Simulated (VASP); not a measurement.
# B (Im-3m) in VASP: further runs

The runs below take B through single point, with LDA, PBE.

Everything below comes from runs of VASP 6.6.1. Logs are shortened: lines on timing, memory, paths and dates and some standing lists are left out, and cuts for length are marked.

### Step 1. The cell of the first run

It takes space group Im-3m (No. 229, cubic). The conventional cell has a = 2.308 Å, b = 2.308 Å, c = 2.308 Å, α = 90.00°, β = 90.00°, γ = 90.00°. Within 2.6 Å of B (site symmetry m-3m) lie 14 B at 2.00 to 2.31 Å.

### Step 2. Single point, LDA

File INCAR:

```
SYSTEM = B
PREC = Accurate ; ENCUT = 520
EDIFF = 1E-6 ; ISMEAR = -1
SIGMA = 0.08 ; LREAL = .FALSE.
LASPH = .TRUE. ; NELM = 100
ALGO = Normal ; ISIF = 2
LWAVE = .FALSE. ; LCHARG = .FALSE.
NBANDS = 8
```

File KPOINTS:

```
Automatic mesh
0
G
  18 18 18
  0 0 0
```

File POSCAR:

```
B
1.0
   -1.1538004908      1.1538004908      1.1538004908
    1.1538004908     -1.1538004908      1.1538004908
    1.1538004908      1.1538004908     -1.1538004908
B
1
Direct
    0.0000000000      0.0000000000      0.0000000000
```

Potentials or basis: VASP PAW LDA potentials, release 64 (B).

On the command line:

```sh
$ cat potpaw_LDA.64/B/POTCAR > POTCAR
$ mpirun -np 1 vasp_std > vasp.out
```

OUTCAR:

```text
SYSTEM = B
   PREC = Accurate
   ENCUT = 520
   EDIFF = 1E-6
   ISMEAR = -1
   LREAL = .FALSE.
   LASPH = .TRUE.
   NELM = 100
   ISIF = 2

 ion  position               nearest neighbor table
   1  0.000  0.000  0.000-

  LATTYP: Found a body centered cubic cell.
 ALAT       =     2.3076009816

  Lattice vectors:

 A1 = (  -1.1538004908,   1.1538004908,   1.1538004908)
 A2 = (   1.1538004908,  -1.1538004908,   1.1538004908)
 A3 = (   1.1538004908,   1.1538004908,  -1.1538004908)

Analysis of symmetry for initial positions (statically):
=====================================================================
 Subroutine PRICEL returns:
 Original cell was already a primitive cell.

 Routine SETGRP: Setting up the symmetry group for a
 body centered cubic supercell.

 Subroutine GETGRP returns: Found 48 space group operations
 (whereof 48 operations were pure point group operations)
 out of a pool of 48 trial point group operations.

The static configuration has the point symmetry O_h .

Analysis of symmetry for dynamics (positions and initial velocities):
=====================================================================
 Subroutine PRICEL returns:
 Original cell was already a primitive cell.

 Routine SETGRP: Setting up the symmetry group for a
 body centered cubic supercell.

 Subroutine GETGRP returns: Found 48 space group operations
 (whereof 48 operations were pure point group operations)
 out of a pool of 48 trial point group operations.

The dynamic configuration has the point symmetry O_h .

 Subroutine INISYM returns: Found 48 space group operations
 (whereof 48 operations are pure point group operations),
 and found     1 'primitive' translations

----------------------------------------------------------------------------------------

                                     Primitive cell

  volume of cell :       6.1440

  direct lattice vectors                    reciprocal lattice vectors
    -1.153800491  1.153800491  1.153800491     0.000000000  0.433350483  0.433350483
     1.153800491 -1.153800491  1.153800491     0.433350483  0.000000000  0.433350483
     1.153800491  1.153800491 -1.153800491     0.433350483  0.433350483  0.000000000

  length of vectors
     1.998441072  1.998441072  1.998441072     0.612850130  0.612850130  0.612850130

  position of ions in fractional coordinates (direct lattice)
     0.000000000  0.000000000  0.000000000

  ion indices of the primitive-cell ions
   primitive index   ion index
                 1           1

----------------------------------------------------------------------------------------

 KPOINTS: Automatic mesh

Automatic generation of k-mesh.
 Grid dimensions read from file:
 generate k-points for:   18   18   18

 Generating k-lattice:

  Cartesian coordinates                     Fractional coordinates (reciprocal lattice)
     0.000000000  0.024075027  0.024075027     0.055555556  0.000000000  0.000000000
     0.024075027  0.000000000  0.024075027     0.000000000  0.055555556  0.000000000
     0.024075027  0.024075027  0.000000000     0.000000000  0.000000000  0.055555556

  Length of vectors
     0.034047229  0.034047229  0.034047229

  Shift w.r.t. Gamma in fractional coordinates (k-lattice)
     0.000000000  0.000000000  0.000000000

 Subroutine IBZKPT returns following result:
 ===========================================

 Found    195 irreducible k-points:

 Following reciprocal coordinates:
            Coordinates               Weight
  0.000000  0.000000  0.000000      1.000000
  0.055556  0.000000  0.000000     12.000000
  0.111111  0.000000  0.000000     12.000000
  0.166667  0.000000  0.000000     12.000000
  0.222222  0.000000  0.000000     12.000000
  0.277778  0.000000  0.000000     12.000000
[... 16 lines left out ...]
  0.333333  0.111111  0.000000     48.000000
  0.388889  0.111111  0.000000     48.000000
 [... further k-points ...]
   k-points           NKPTS =    195   k-points in BZ     NKDIM =    195   number of bands    NBANDS=      8
   number of dos      NEDOS =    301   number of ions     NIONS =      1
   total plane-waves  NPLWV =   4096
   dimension x,y,z NGX =    16 NGY =   16 NGZ =   16
   dimension x,y,z NGXF=    32 NGYF=   32 NGZF=   32
   ions per type =               1
   NGX,Y,Z   is equivalent  to a cutoff of  13.31, 13.31, 13.31 a.u.
   NGXF,Y,Z  is equivalent  to a cutoff of  26.62, 26.62, 26.62 a.u.
 SYSTEM =  B
   PREC   = accura    normal or accurate (medium, high low for compatibility)
   ISTART =      0    job   : 0-new  1-cont  2-samecut
   ICHARG =      2    charge: 1-file 2-atom 10-const
   ISPIN  =      1    spin polarized calculation?
   LNONCOLLINEAR =      F non collinear calculations
   LSORBIT =      F    spin-orbit coupling
   LASPH  =      T    aspherical Exc in radial PAW
   ENCUT  =  520.0 eV  38.22 Ry    6.18 a.u.   3.72  3.72  3.72*2*pi/ulx,y,z
   NELM   =    100;   NELMIN=  2; NELMDL= -5     # of ELM steps
   EDIFF  = 0.1E-05   stopping-criterion for ELM
   LREAL  =      F    real-space projection
   EDIFFG = 0.1E-04   stopping-criterion for IOM
   NSW    =      0    number of steps for IOM
   IBRION =     -1    ionic relax: 0-MD 1-quasi-New 2-CG
   NFREE  =      0    steps in history (QN), initial steepest desc. (CG)
   ISIF   =      2    stress and relaxation
   ISYM   =      2    0-nonsym 1-usesym 2-fastsym
   POTIM  = 0.5000    time-step for ionic-motion
   TEBEG  =    0.0;   TEEND  =   0.0 temperature during run
   PSTRESS=    0.0 pullay stress
   NELECT =       3.0000    total number of electrons
   NUPDOWN=      -1.0000    fix difference up-down
   EMIN   =  10.00;   EMAX   =-10.00  energy-range for DOS
   EFERMI =   0.00;   METHOD = LEGACY
   ISMEAR =    -1;   SIGMA  =   0.08  broadening in eV -4-tet -1-fermi 0-gaus
   EFERMI_NEDOS =   21; number of points for ismear=-14 and -15
   IALGO  =     38    algorithm
   IMIX   =      4    mixing-type and parameters
     AMIX     =   0.40;   BMIX     =  1.00
     AMIX_MAG =   1.60;   BMIX_MAG =  1.00
  volume/ion in A,a.u.               =       6.14        41.46
  Fermi-wavevector in a.u.,A,eV,Ry     =   1.289133  2.436109 22.611046  1.661865
  Thomas-Fermi vector in A             =   2.421045
   LORBIT       =      0    0 simple, 1 ext, 2 COOP (PROOUT), +10 PAW based schemes
   GGA     = CA    functional components
   LHFCALC =     F    Hartree Fock is set to
   AEXX    =    0.0000 exact exchange contribution
   IVDW    =     0    specifies the selected vdW correction
   LEPSILON=     F    determine dielectric tensor
   LRPA    =     F    only Hartree local field effects (RPA)
 non-spin polarized calculation
  energy-cutoff  :      520.00
  volume of cell :        6.14
 maximum number of plane-waves:       177
   NGX =  7   NGY =  7   NGZ =  7

 number of electron       3.0000000 magnetization

 Free energy of the ion-electron system (eV)
  ---------------------------------------------------
  ext. energy  EPLUGINS =         0.00000000
  ---------------------------------------------------
  free energy    TOTEN  =        -5.73750660 eV

  energy without entropy =       -5.73297354  energy(sigma->0) =       -5.73524007

 E-fermi :  10.1832     XC(G=0): -12.8651

 val. band max:       10.1058886737   @ k =  -0.4444   0.5000   0.3889
 cond. band min:      10.1976703259   @ k =   0.5000   0.5000   0.4444
 fundamental gap:      0.0917816523
 Fermi energy:        10.1832188004

 k-point     1 :       0.0000    0.0000    0.0000
  band No.  band energies     occupation
      1      -8.3119      2.00000
      2      25.3837      0.00000
      3      25.3837      0.00000
      4      25.3837      0.00000
      5      44.0623      0.00000
      6      44.0623      0.00000
      7      44.0623      0.00000
      8      47.9002      0.00000

 k-point     2 :       0.0556    0.0000    0.0000
  band No.  band energies     occupation
      1      -8.1735      2.00000
      2      24.9456      0.00000
      3      25.0497      0.00000
      4      25.3021      0.00000
      5      42.7038      0.00000
      6      42.7997      0.00000
      7      44.7249      0.00000
      8      46.3052      0.00000

 k-point     3 :       0.1111    0.0000    0.0000
  band No.  band energies     occupation
      1      -7.7584      2.00000
      2      23.6106      0.00000
      3      24.1807      0.00000
      4      25.0638      0.00000
      5      39.9246      0.00000
      6      40.6312      0.00000
      7      45.4905      0.00000
      8      46.5786      0.00000

 k-point     4 :       0.1667    0.0000    0.0000
  band No.  band energies     occupation
      1      -7.0675      2.00000
      2      21.4215      0.00000
      3      23.0430      0.00000
      4      24.6914      0.00000
      5      37.8255      0.00000
      6      38.5396      0.00000
      7      44.8799      0.00000
      8      48.0931      0.00000

 k-point     5 :       0.2222    0.0000    0.0000
  band No.  band energies     occupation
      1      -6.1028      2.00000
      2      18.6134      0.00000
      3      21.8627      0.00000
      4      24.2287      0.00000
      5      36.5948      0.00000
      6      36.7106      0.00000
      7      44.8592      0.00000
      8      49.8877      0.00000
[... 177 lines left out ...]
 k-point    22 :       0.2778    0.1111   -0.0000
  band No.  band energies     occupation
      1      -2.9657      2.00000
      2      12.6840      0.00000
      3      18.2402      0.00000
      4      21.9457      0.00000
      5      35.8613      0.00000
      6      36.4703      0.00000
      7      46.3788      0.00000
      8      52.8281      0.00000

 k-point    23 :       0.3333    0.1111    0.0000
  band No.  band energies     occupation
      1      -1.2617      2.00000
      2       9.7481      1.99135
      3      17.5960      0.00000
      4      21.4740      0.00000
      5      35.3806      0.00000
      6      36.7027      0.00000
      7      47.4011      0.00000
      8      51.5298      0.00000

 k-point    24 :       0.3889    0.1111    0.0000
  band No.  band energies     occupation
      1       0.5037      2.00000
      2       7.2153      2.00000
      3      17.2033      0.00000
      4      21.1748      0.00000
      5      35.0696      0.00000
      6      36.9479      0.00000
      7      48.4688      0.00000
      8      50.4030      0.00000

 [... further k-points ...]
[... 5 lines left out ...]
  --------------------------------------------------------------------------------------
  -------------------------------------------------------------------------------------
  Total       -0.3072467     -0.3072467     -0.3072467      0.0000000      0.0000000     -0.0000000
  in kB      -80.1208580    -80.1208580    -80.1208580      0.0000000      0.0000000     -0.0000000
  external PRESSURE =     -80.1208580 kB  Pullay stress =       0.0000000 kB

 VOLUME and BASIS-vectors are now :
 -----------------------------------------------------------------------------
  energy-cutoff  :      520.00
  volume of cell :        6.14
      direct lattice vectors                 reciprocal lattice vectors
    -1.153800491  1.153800491  1.153800491     0.000000000  0.433350483  0.433350483
     1.153800491 -1.153800491  1.153800491     0.433350483  0.000000000  0.433350483
     1.153800491  1.153800491 -1.153800491     0.433350483  0.433350483  0.000000000

 POSITION                                       TOTAL-FORCE (eV/Angst)
 -----------------------------------------------------------------------------------
      0.00000      0.00000      0.00000        -0.000000      0.000000     -0.000000
 -----------------------------------------------------------------------------------
    total drift:                               -0.000000     -0.000000     -0.000000

  FREE ENERGIE OF THE ION-ELECTRON SYSTEM (eV)
  ---------------------------------------------------
  free  energy   TOTEN  =        -5.7375066019 eV

  energy  without entropy=       -5.7329735393  energy(sigma->0) =       -5.73524007
```

Run time: 4.3 s. Hardware: 1 thread of Intel Xeon Platinum 8259CL at 2.50GHz (Skylake/Cascade Lake), shared host; peak memory 0.11 GiB.

What came out:

| Quantity | Value |
| --- | --- |
| Free energy | -5.7375 eV |
| Pressure | -8.0 GPa |

### Step 3. Single point, PBE

File INCAR:

```
PREC = Accurate
ENCUT = 520
EDIFF = 1E-6
ISMEAR = -1
SIGMA = 0.08
LREAL = False
LASPH = True
NELM = 80
ALGO = Normal
ISIF = 2
LWAVE = False
LCHARG = False
GGA = PE
NBANDS = 8
```

File KPOINTS:

```
regular mesh
0
Gamma
  18 18 18
```

POSCAR is that of step 2.

Potentials or basis: VASP PAW PBE potentials, release 64 (B).

On the command line:

```sh
$ cat potpaw_PBE.64/B/POTCAR > POTCAR
$ mpirun -np 1 vasp_std > vasp.out
```

OUTCAR:

```text
PREC = Accurate
   ENCUT = 520
   EDIFF = 1E-6
   ISMEAR = -1
   LREAL = False
   LASPH = True
   NELM = 80
   ISIF = 2
   GGA = PE

 ion  position               nearest neighbor table
   1  0.000  0.000  0.000-

  LATTYP: Found a body centered cubic cell.
 ALAT       =     2.3076009816

  Lattice vectors:

 A1 = (  -1.1538004908,   1.1538004908,   1.1538004908)
 A2 = (   1.1538004908,  -1.1538004908,   1.1538004908)
[... 433 lines left out ...]
 k-point    24 :       0.3889    0.1111    0.0000
  band No.  band energies     occupation
      1       0.2807      2.00000
      2       6.9509      2.00000
      3      17.1453      0.00000
      4      21.1726      0.00000
      5      34.8268      0.00000
      6      36.7735      0.00000
      7      48.2567      0.00000
      8      50.3461      0.00000

 [... further k-points ...]
[... 5 lines left out ...]
  --------------------------------------------------------------------------------------
  -------------------------------------------------------------------------------------
  Total       -0.0042915     -0.0042915     -0.0042915     -0.0000000      0.0000000     -0.0000000
  in kB       -1.1190955     -1.1190955     -1.1190955     -0.0000000      0.0000000     -0.0000000
  external PRESSURE =      -1.1190955 kB  Pullay stress =       0.0000000 kB

 VOLUME and BASIS-vectors are now :
 -----------------------------------------------------------------------------
  energy-cutoff  :      520.00
  volume of cell :        6.14
      direct lattice vectors                 reciprocal lattice vectors
    -1.153800491  1.153800491  1.153800491     0.000000000  0.433350483  0.433350483
     1.153800491 -1.153800491  1.153800491     0.433350483  0.000000000  0.433350483
     1.153800491  1.153800491 -1.153800491     0.433350483  0.433350483  0.000000000

 POSITION                                       TOTAL-FORCE (eV/Angst)
 -----------------------------------------------------------------------------------
      0.00000      0.00000      0.00000         0.000000      0.000000      0.000000
 -----------------------------------------------------------------------------------
    total drift:                               -0.000000     -0.000000     -0.000000

  FREE ENERGIE OF THE ION-ELECTRON SYSTEM (eV)
  ---------------------------------------------------
  free  energy   TOTEN  =        -4.9941705095 eV

  energy  without entropy=       -4.9893387434  energy(sigma->0) =       -4.99175463
```

Wall time 4.4 s (1 thread of Intel Xeon Platinum 8259CL at 2.50GHz (Skylake/Cascade Lake), shared host); peak memory 0.11 GiB.

What came out:

```
Free energy : -4.9942 eV
Pressure    : -0.1 GPa
```

### Step 4. Single point, PBE

File INCAR:

```
SYSTEM = B
  PREC = Accurate
  ENCUT = 520
  EDIFF = 1E-6
  ISMEAR = -1
  SIGMA = 0.08
  LREAL = .FALSE.
  LASPH = .TRUE.
  NELM = 100
  ALGO = Normal
  ISIF = 2
  LWAVE = .FALSE.
  LCHARG = .FALSE.
  GGA = PE
  NBANDS = 8
```

File KPOINTS:

```
regular mesh
0
G
  18 18 18
  0 0 0
```

File POSCAR:

```
B
1.0
   -1.1538004910      1.1538004910      1.1538004910
    1.1538004910     -1.1538004910      1.1538004910
    1.1538004910      1.1538004910     -1.1538004910
B
1
Direct
    0.0000000000      0.0000000000      0.0000000000
```

On the command line:

```sh
$ cat potpaw_PBE.64/B/POTCAR > POTCAR
$ mpirun -np 1 vasp_std > vasp.out
```

Run time: 4.8 s. Hardware: 1 thread of Intel Xeon 6975P-C, shared host; peak memory 0.11 GiB.

Results (log left out):

```
Free energy : -4.9942 eV
Pressure    : -0.1 GPa
```

Levels at points of the mesh, in eV from the Fermi level:
```tsv
k point	band 1	band 2	band 3	band 4
(0.00, 0.00, 0.00)	-18.65	15.52	15.52	15.52
(0.50, 0.00, 0.00)	-9.16	-4.63	8.69	12.62
(0.50, 0.50, 0.50)	0.39	0.39	0.39	10.21
```

### Step 5. Single point, PBE (volume scaled by 0.96)

File INCAR:

```
PREC = Accurate ; ENCUT = 520
EDIFF = 1E-7 ; ISMEAR = -1
SIGMA = 0.08 ; LREAL = False
LASPH = True ; NELM = 60
ALGO = Normal ; ISIF = 2
LWAVE = False ; LCHARG = True
GGA = PE ; LELF = True
LVHAR = True ; NBANDS = 8
```

File KPOINTS:

```
regular mesh
0
Gamma
  18 18 18
```

File POSCAR:

```
B
1.0
   -1.1382066809      1.1382066809      1.1382066809
    1.1382066809     -1.1382066809      1.1382066809
    1.1382066809      1.1382066809     -1.1382066809
B
1
Direct
    0.0000000000      0.0000000000      0.0000000000
```

On the command line:

```sh
$ cat potpaw_PBE.64/B/POTCAR > POTCAR
$ mpirun -np 1 vasp_std > vasp.out
```

Wall time 6.1 s (1 thread of Intel Xeon 6975P-C, shared host); peak memory 0.11 GiB.

The run converged. Its results:

* Free energy: -4.9865 eV
* Pressure: 10.2 GPa

Levels at points of the mesh, in eV from the Fermi level:
| k point | band 1 | band 2 | band 3 | band 4 |
| --- | --- | --- | --- | --- |
| (0.00, 0.00, 0.00) | -19.14 | 16.10 | 16.10 | 16.10 |
| (0.50, 0.00, 0.00) | -9.51 | -4.64 | 9.00 | 13.04 |
| (0.50, 0.50, 0.50) | 0.38 | 0.38 | 0.38 | 10.29 |

### Step 6. The runs side by side

```tsv
level	potentials or basis	cell	gap on the mesh (eV)	pressure (GPa)
LDA	VASP PAW LDA potentials, release 64 (B)	a = 1.998 Å, angles 109.5°, 1 atom	none	-8.0
PBE	VASP PAW PBE potentials, release 64 (B)	a = 1.998 Å, angles 109.5°, 1 atom	none	-0.1
PBE	VASP PAW PBE potentials, release 64 (B)	a = 1.971 Å, angles 109.5°, 1 atom	none	10.2
```

Alike in all rows: task single point; no spin polarisation; k mesh 18 × 18 × 18; cutoff (eV) 520; smearing fermi-dirac 0.08 eV.

Total energies depend on the potentials used, so only differences within one code and one set of settings carry meaning.
